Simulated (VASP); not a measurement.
# Li (P6_3/mmc) in VASP: settings compared

Li is run at these levels: PBEsol, PBE; tasks: single point.

Program: VASP 6.6.1. These are calculated values, not measurements. Logs are shortened: lines on timing, memory, paths and dates and some standing lists are left out, and cuts for length are marked.

## 1. The cell of the first run

Symmetry: P6_3/mmc, No. 194, hexagonal system. Conventional cell: a = 3.034 Å, b = 3.034 Å, c = 10.216 Å, α = 90.00°, β = 90.00°, γ = 120.00°. Li (site symmetry -3m) has 12 Li at 3.03 to 3.10 Å within 4.0 Å. Li (site symmetry -6m2) has 12 Li at 3.03 to 3.10 Å within 4.0 Å.

This isn't the form of Li at room conditions, which is bcc.

## 2. Single point, PBEsol

Input file INCAR:

```
SYSTEM = Li
PREC = Accurate
ENCUT = 750
EDIFF = 1E-6
ISMEAR = 1
SIGMA = 0.36
LREAL = .FALSE.
LASPH = .TRUE.
NELM = 120
ALGO = Normal
ISIF = 2
LWAVE = .FALSE.
LCHARG = .FALSE.
GGA = PS
NBANDS = 14
GGA_COMPAT = .FALSE.
```

Input file KPOINTS:

```
regular mesh
0
G
  6 6 2
  0 0 0
```

Input file POSCAR:

```
Li
1.0
    3.0343856762      0.0000000000      0.0000000000
   -1.5171928381      2.6278550805      0.0000000000
    0.0000000000      0.0000000000     10.2162076700
Li
4
Direct
    0.0000000000      0.0000000000      0.0000000000
    0.3333333333      0.6666666667      0.2500000000
    0.0000000000      0.0000000000      0.5000000000
    0.6666666667      0.3333333333      0.7500000000
```

Potentials or basis: VASP PAW PBE potentials, release 64 (Li_sv).

Command:

```console
> cat potpaw_PBE.64/Li_sv/POTCAR > POTCAR
> mpirun -np 1 vasp_std > vasp.out
```

OUTCAR:

```text
SYSTEM = Li
   PREC = Accurate
   ENCUT = 750
   EDIFF = 1E-6
   ISMEAR = 1
   LREAL = .FALSE.
   LASPH = .TRUE.
   NELM = 120
   ISIF = 2
   GGA = PS

 ion  position               nearest neighbor table
   1  0.000  0.000  0.000-
   2  0.333  0.667  0.250-
   3  0.000  0.000  0.500-
   4  0.667  0.333  0.750-

  LATTYP: Found a hexagonal cell.
 ALAT       =     3.0343856762
 C/A-ratio  =     3.3668125150

  Lattice vectors:

 A1 = (   3.0343856762,   0.0000000000,   0.0000000000)
 A2 = (  -1.5171928381,   2.6278550805,   0.0000000000)
 A3 = (   0.0000000000,   0.0000000000,  10.2162076700)

Analysis of symmetry for initial positions (statically):
=====================================================================
 Subroutine PRICEL returns:
 Original cell was already a primitive cell.

 Routine SETGRP: Setting up the symmetry group for a
 hexagonal supercell.

 Subroutine GETGRP returns: Found 24 space group operations
 (whereof 12 operations were pure point group operations)
 out of a pool of 24 trial point group operations.

The static configuration has the point symmetry D_3d.
 The point group associated with its full space group is D_6h.

Analysis of symmetry for dynamics (positions and initial velocities):
=====================================================================
 Subroutine PRICEL returns:
 Original cell was already a primitive cell.

 Routine SETGRP: Setting up the symmetry group for a
 hexagonal supercell.

 Subroutine GETGRP returns: Found 24 space group operations
 (whereof 12 operations were pure point group operations)
 out of a pool of 24 trial point group operations.

The dynamic configuration has the point symmetry D_3d.
 The point group associated with its full space group is D_6h.

 Subroutine INISYM returns: Found 24 space group operations
 (whereof 12 operations are pure point group operations),
 and found     1 'primitive' translations

----------------------------------------------------------------------------------------

                                     Primitive cell

  volume of cell :      81.4633

  direct lattice vectors                    reciprocal lattice vectors
     3.034385676  0.000000000  0.000000000     0.329555998  0.190269244  0.000000000
    -1.517192838  2.627855080  0.000000000     0.000000000  0.380538488  0.000000000
     0.000000000  0.000000000 10.216207670     0.000000000  0.000000000  0.097883680

  length of vectors
     3.034385676  3.034385676 10.216207670     0.380538488  0.380538488  0.097883680

  position of ions in fractional coordinates (direct lattice)
     0.000000000  0.000000000  0.000000000
     0.333333333  0.666666667  0.250000000
     0.000000000  0.000000000  0.500000000
     0.666666667  0.333333333  0.750000000

  ion indices of the primitive-cell ions
   primitive index   ion index
                 1           1
                 2           2
                 3           3
                 4           4

----------------------------------------------------------------------------------------

 KPOINTS: regular mesh

Automatic generation of k-mesh.
 Grid dimensions read from file:
 generate k-points for:    6    6    2

 Generating k-lattice:

  Cartesian coordinates                     Fractional coordinates (reciprocal lattice)
     0.054926000  0.031711541  0.000000000     0.166666667 -0.000000000  0.000000000
     0.000000000  0.063423081  0.000000000     0.000000000  0.166666667  0.000000000
     0.000000000  0.000000000  0.048941840     0.000000000  0.000000000  0.500000000

  Length of vectors
     0.063423081  0.063423081  0.048941840

  Shift w.r.t. Gamma in fractional coordinates (k-lattice)
     0.000000000  0.000000000  0.000000000

 Subroutine IBZKPT returns following result:
 ===========================================

 Found     14 irreducible k-points:

 Following reciprocal coordinates:
            Coordinates               Weight
  0.000000  0.000000  0.000000      1.000000
  0.166667  0.000000  0.000000      6.000000
  0.333333 -0.000000  0.000000      6.000000
  0.500000 -0.000000  0.000000      3.000000
  0.166667  0.166667  0.000000      6.000000
  0.333333  0.166667  0.000000     12.000000
  0.333333  0.333333  0.000000      2.000000
  0.000000  0.000000  0.500000      1.000000
  0.166667  0.000000  0.500000      6.000000
  0.333333 -0.000000  0.500000      6.000000
  0.500000 -0.000000  0.500000      3.000000
  0.166667  0.166667  0.500000      6.000000
  0.333333  0.166667  0.500000     12.000000
  0.333333  0.333333  0.500000      2.000000
   k-points           NKPTS =     14   k-points in BZ     NKDIM =     14   number of bands    NBANDS=     14
   number of dos      NEDOS =    301   number of ions     NIONS =      4
   total plane-waves  NPLWV =  75264
   dimension x,y,z NGX =    28 NGY =   28 NGZ =   96
   dimension x,y,z NGXF=    56 NGYF=   56 NGZF=  192
   ions per type =               4
   NGX,Y,Z   is equivalent  to a cutoff of  15.34, 15.34, 15.62 a.u.
   NGXF,Y,Z  is equivalent  to a cutoff of  30.68, 30.68, 31.24 a.u.
 SYSTEM =  Li
   PREC   = accura    normal or accurate (medium, high low for compatibility)
   ISTART =      0    job   : 0-new  1-cont  2-samecut
   ICHARG =      2    charge: 1-file 2-atom 10-const
   ISPIN  =      1    spin polarized calculation?
   LNONCOLLINEAR =      F non collinear calculations
   LSORBIT =      F    spin-orbit coupling
   LASPH  =      T    aspherical Exc in radial PAW
   ENCUT  =  750.0 eV  55.12 Ry    7.42 a.u.   6.78  6.78 22.81*2*pi/ulx,y,z
   NELM   =    120;   NELMIN=  2; NELMDL= -5     # of ELM steps
   EDIFF  = 0.1E-05   stopping-criterion for ELM
   LREAL  =      F    real-space projection
   EDIFFG = 0.1E-04   stopping-criterion for IOM
   NSW    =      0    number of steps for IOM
   IBRION =     -1    ionic relax: 0-MD 1-quasi-New 2-CG
   NFREE  =      0    steps in history (QN), initial steepest desc. (CG)
   ISIF   =      2    stress and relaxation
   ISYM   =      2    0-nonsym 1-usesym 2-fastsym
   POTIM  = 0.5000    time-step for ionic-motion
   TEBEG  =    0.0;   TEEND  =   0.0 temperature during run
   PSTRESS=    0.0 pullay stress
   NELECT =      12.0000    total number of electrons
   NUPDOWN=      -1.0000    fix difference up-down
   EMIN   =  10.00;   EMAX   =-10.00  energy-range for DOS
   EFERMI =   0.00;   METHOD = LEGACY
   ISMEAR =     1;   SIGMA  =   0.36  broadening in eV -4-tet -1-fermi 0-gaus
   EFERMI_NEDOS =   21; number of points for ismear=-14 and -15
   IALGO  =     38    algorithm
   IMIX   =      4    mixing-type and parameters
     AMIX     =   0.40;   BMIX     =  1.00
     AMIX_MAG =   1.60;   BMIX_MAG =  1.00
  volume/ion in A,a.u.               =      20.37       137.44
  Fermi-wavevector in a.u.,A,eV,Ry     =   0.864599  1.633855 10.170777  0.747531
  Thomas-Fermi vector in A             =   1.982719
   LORBIT       =      0    0 simple, 1 ext, 2 COOP (PROOUT), +10 PAW based schemes
   GGA     = PS    functional components
   LHFCALC =     F    Hartree Fock is set to
   AEXX    =    0.0000 exact exchange contribution
   IVDW    =     0    specifies the selected vdW correction
   LEPSILON=     F    determine dielectric tensor
   LRPA    =     F    only Hartree local field effects (RPA)
 non-spin polarized calculation
 Methfessel and Paxton  Order N= 1 SIGMA  =   0.36
  energy-cutoff  :      750.00
  volume of cell :       81.46
 maximum number of plane-waves:      3830
 NGX is ok and might be reduce to    28

 number of electron      12.0000011 magnetization

 Free energy of the ion-electron system (eV)
  ---------------------------------------------------
  ext. energy  EPLUGINS =         0.00000000
  ---------------------------------------------------
  free energy    TOTEN  =        -7.84745917 eV

  energy without entropy =       -7.85541693  energy(sigma->0) =       -7.85011176

 E-fermi :   0.5988     XC(G=0):  -7.0062

 val. band max:        0.4407881152   @ k =   0.0000   0.0000   0.0000
 cond. band min:       0.6188013795   @ k =   0.5000  -0.0000   0.0000
 fundamental gap:      0.1780132644
 Fermi energy:         0.5987590236

 k-point     1 :       0.0000    0.0000    0.0000
  band No.  band energies     occupation
      1     -45.3006      2.00000
      2     -45.2940      2.00000
      3     -45.2900      2.00000
      4     -45.2834      2.00000
      5      -2.9466      2.00000
      6      -1.8800      2.00000
      7      -1.8778      2.00000
      8       0.4408      1.66933
      9       3.2777     -0.00000
     10       8.1012      0.00000
     11       8.1042      0.00000
     12      13.4676      0.00000
     13      13.4676      0.00000
     14      14.0180      0.00000

 k-point     2 :       0.1667    0.0000    0.0000
  band No.  band energies     occupation
      1     -45.2961      2.00000
      2     -45.2905      2.00000
      3     -45.2865      2.00000
      4     -45.2809      2.00000
      5      -2.4961      2.00000
      6      -1.4172      2.00000
      7      -1.4143      2.00000
      8       1.0341     -0.07084
      9       3.4549     -0.00000
     10       8.2521      0.00000
     11       8.3142      0.00000
     12      10.2979      0.00000
     13      11.1875      0.00000
     14      11.3780      0.00000

 k-point     3 :       0.3333   -0.0000    0.0000
  band No.  band energies     occupation
      1     -45.2867      2.00000
      2     -45.2836      2.00000
      3     -45.2796      2.00000
      4     -45.2764      2.00000
      5      -1.1502      2.00000
      6      -0.0768      2.02333
      7      -0.0710      2.02443
      8       2.7976     -0.00000
      9       3.4457     -0.00000
     10       6.0143     -0.00000
     11       6.4877     -0.00000
     12       7.2726     -0.00000
     13       9.5647      0.00000
     14       9.6123      0.00000

 k-point     4 :       0.5000   -0.0000    0.0000
  band No.  band energies     occupation
      1     -45.2814      2.00000
      2     -45.2801      2.00000
      3     -45.2761      2.00000
      4     -45.2748      2.00000
      5       0.6188      0.90593
      6       1.1559     -0.05098
      7       1.3307     -0.01434
      8       1.9081     -0.00000
      9       3.9919     -0.00000
     10       4.0556     -0.00000
     11       5.5108     -0.00000
     12       6.1778     -0.00000
     13       7.0175     -0.00000
     14       8.0319      0.00000

 k-point     5 :       0.1667    0.1667    0.0000
  band No.  band energies     occupation
      1     -45.2892      2.00000
      2     -45.2853      2.00000
      3     -45.2813      2.00000
      4     -45.2774      2.00000
      5      -1.5918      2.00000
      6      -0.5031      2.00013
      7      -0.4990      2.00014
      8       2.2144     -0.00000
      9       3.7417     -0.00000
     10       7.2735     -0.00000
     11       8.0971      0.00000
[... 106 lines left out ...]
 k-point    12 :       0.1667    0.1667    0.5000
  band No.  band energies     occupation
      1     -45.2877      2.00000
      2     -45.2877      2.00000
      3     -45.2789      2.00000
      4     -45.2789      2.00000
      5      -1.3201      2.00000
      6      -1.3201      2.00000
      7       0.8538      0.07451
      8       0.8538      0.07451
      9       5.6242     -0.00000
     10       5.6242     -0.00000
     11       7.7393     -0.00000
     12       7.7393     -0.00000
     13       8.8318      0.00000
     14       8.8318      0.00000

 k-point    13 :       0.3333    0.1667    0.5000
  band No.  band energies     occupation
      1     -45.2809      2.00000
      2     -45.2809      2.00000
      3     -45.2753      2.00000
      4     -45.2753      2.00000
      5       0.4401      1.67180
      6       0.4401      1.67180
      7       2.2957     -0.00000
      8       2.2957     -0.00000
      9       4.3223     -0.00000
     10       4.3223     -0.00000
     11       5.9256     -0.00000
     12       5.9256     -0.00000
     13       7.0157     -0.00000
     14       7.0157     -0.00000

 k-point    14 :       0.3333    0.3333    0.5000
  band No.  band energies     occupation
      1     -45.2784      2.00000
      2     -45.2784      2.00000
      3     -45.2744      2.00000
      4     -45.2744      2.00000
      5       2.2555     -0.00000
      6       2.2555     -0.00000
      7       2.8892     -0.00000
      8       2.8892     -0.00000
      9       3.1421     -0.00000
     10       3.1421     -0.00000
     11       4.6547     -0.00000
     12       4.6547     -0.00000
     13       6.9576     -0.00000
     14       6.9576     -0.00000

------------------------ aborting loop because EDIFF is reached ----------------------------------------

  FORCE on cell =-STRESS in cart. coord.  units (eV):
  Direction    XX          YY          ZZ          XY          YZ          ZX
  --------------------------------------------------------------------------------------
  -------------------------------------------------------------------------------------
  Total        0.3265972      0.3265972     -0.9853857      0.0000000     -0.0000000      0.0000000
  in kB        6.4233442      6.4233442    -19.3800524      0.0000000     -0.0000000      0.0000000
  external PRESSURE =      -2.1777880 kB  Pullay stress =       0.0000000 kB

 VOLUME and BASIS-vectors are now :
 -----------------------------------------------------------------------------
  energy-cutoff  :      750.00
  volume of cell :       81.46
      direct lattice vectors                 reciprocal lattice vectors
     3.034385676  0.000000000  0.000000000     0.329555998  0.190269244  0.000000000
    -1.517192838  2.627855080  0.000000000     0.000000000  0.380538488  0.000000000
     0.000000000  0.000000000 10.216207670     0.000000000  0.000000000  0.097883680

 POSITION                                       TOTAL-FORCE (eV/Angst)
 -----------------------------------------------------------------------------------
      0.00000      0.00000      0.00000         0.000000      0.000000      0.000000
     -0.00000      1.75190      2.55405        -0.000000      0.000000     -0.000000
      0.00000      0.00000      5.10810         0.000000      0.000000      0.000000
      1.51719      0.87595      7.66216         0.000000     -0.000000     -0.000000
 -----------------------------------------------------------------------------------
    total drift:                                0.000000     -0.000000      0.000000

  FREE ENERGIE OF THE ION-ELECTRON SYSTEM (eV)
  ---------------------------------------------------
  free  energy   TOTEN  =        -7.8474591712 eV

  energy  without entropy=       -7.8554169294  energy(sigma->0) =       -7.85011176
```

Wall time 39 s (1 thread of Intel Xeon 8259CL, shared host); peak memory 0.25 GiB.

Results:

| Quantity | Value |
| --- | --- |
| Free energy | -7.8475 eV |
| Pressure | -0.2 GPa |
| Band gap on the k mesh | zero (bands 6 and 7 overlap by 4.15 eV) |

Caveat: the k points lie up to 0.40 Å⁻¹ apart, too coarse for converged energies and pressures of a metal; the PAW data sets were made with another functional, which shifts forces and pressure a little.

(Continued in part 2 of 2.)

The gap in the log of VASP goes by the Fermi energy; the results here count the filled bands.